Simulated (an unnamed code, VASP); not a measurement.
# Two plane-wave programs on K2SiB2

Contents of INCAR:

```
SYSTEM = K2SiB2
ALGO     = Normal         ! electronic algorithm
EDIFF    = 1E-7           ! SCF threshold, eV
EDIFFG   = -0.04          ! ionic threshold
ENCUT    = 1230           ! plane-wave cutoff, eV
GGA      = PE             ! functional
GGA_COMPAT= .False.      
IBRION   = 2              ! ionic algorithm
ISIF     = 3              ! what is computed and relaxed
ISMEAR   = 0              ! smearing method
LASPH    = .True.         ! aspherical terms in the spheres
LCHARG   = .False.        ! write CHGCAR
LREAL    = .False.        ! projectors in reciprocal space
LWAVE    = .False.        ! write WAVECAR
NELM     = 120            ! most SCF steps
NELMIN   = 4            
NSW      = 90             ! ionic steps
PREC     = Accurate       ! precision mode
SIGMA    = 0.1            ! smearing width, eV
```

Contents of KPOINTS:

```
k-points
0
Gamma
  4 4 4
  0 0 0
```

File POSCAR:

```
K2SiB2
1.0
    1.9684085700     -7.2377031900      0.0000000000
    1.9684085700      7.2377031900      0.0000000000
    0.0000000000      0.0000000000      3.8162467700
K Si B
2 1 2
Direct
    0.3634366800      0.6365633200      0.5000000000
    0.6365633200      0.3634366800      0.5000000000
    0.0000000000      0.0000000000      0.0000000000
    0.2010860400      0.7989139600      0.0000000000
    0.7989139600      0.2010860400      0.0000000000
```

Input for the unnamed code:

```yaml
crystal:
  lattice:
    - [1.96840857, -7.23770319, 0.0]
    - [1.96840857, 7.23770319, 0.0]
    - [0.0, 0.0, 3.81624677]
  atoms:
    - { symbol: K, position: [0.36343668, 0.63656332, 0.5] }
    - { symbol: K, position: [0.63656332, 0.36343668, 0.5] }
    - { symbol: Si, position: [0.0, 0.0, 0.0] }
    - { symbol: B, position: [0.20108604, 0.79891396, 0.0] }
    - { symbol: B, position: [0.79891396, 0.20108604, 0.0] }
basis:
  ecutwfc: 420
kpoints:
  mp_grid: { grid: [4, 4, 4] }
hamiltonian:
  xc: pbe
scf:
  occupations: { method: gaussian, width: 0.1 }
  lower_state_search: "off"
output:
  forces: true
  stress: true
  eigenvalues: true
relax:
  adjacent_minimum: "off"
  f_tol: 0.04
  max_steps: 70
  cell: { stress_tol: 0.4 }
```

Change from the starting cell: species swapped into the Sm2InNi2 type (Cmmm, No. 65).

Alike in both runs: task relaxation of cell and atoms; functional PBE; k mesh 4 × 4 × 4; occupations gaussian, width 0.1 eV; no spin polarisation.

|  | VASP | unnamed code |
| --- | --- | --- |
| version | VASP 6.6.1 | unnamed code |
| potentials or method | VASP PAW PBE potentials, release 64 (K_sv, Si, B_h) | scalar-relativistic, plane waves, PAW |
| plane-wave cutoff (eV) | 1230 | 420 |
| valence electrons in the cell | 28 | 28 |

```csv
,VASP,unnamed code,unnamed code less VASP
"gap on the k mesh at the Fermi level, each at its own relaxed structure (eV)",none,none,-
relaxed volume (Å³/atom),20.28,24.89,+4.606
relaxed length of the cell vector where the two differ most in proportion (Å),6.417,9.664,+3.2471
```

A gap of «none» marks a metal or a gap that the smearing closes. One of these differences is far larger than is usual between the two programs; its cause wasn't traced.

The k mesh is coarse, so the values compare programs but aren't converged.

Run times:

- unnamed code: 49 s of wall time on 1 thread of an Arm Neoverse V2, started by `dft run input.yaml --threads 1 --pin off --max-ram 2560MiB --backend cpu --events-out ev --progress --plain --runs-dir out`.

Each time is that of a single run on a shared host, so it is rough. The unnamed code's time covers its whole relaxation, of 18 steps. The unnamed code was a development build. These times show the scale of the cost.
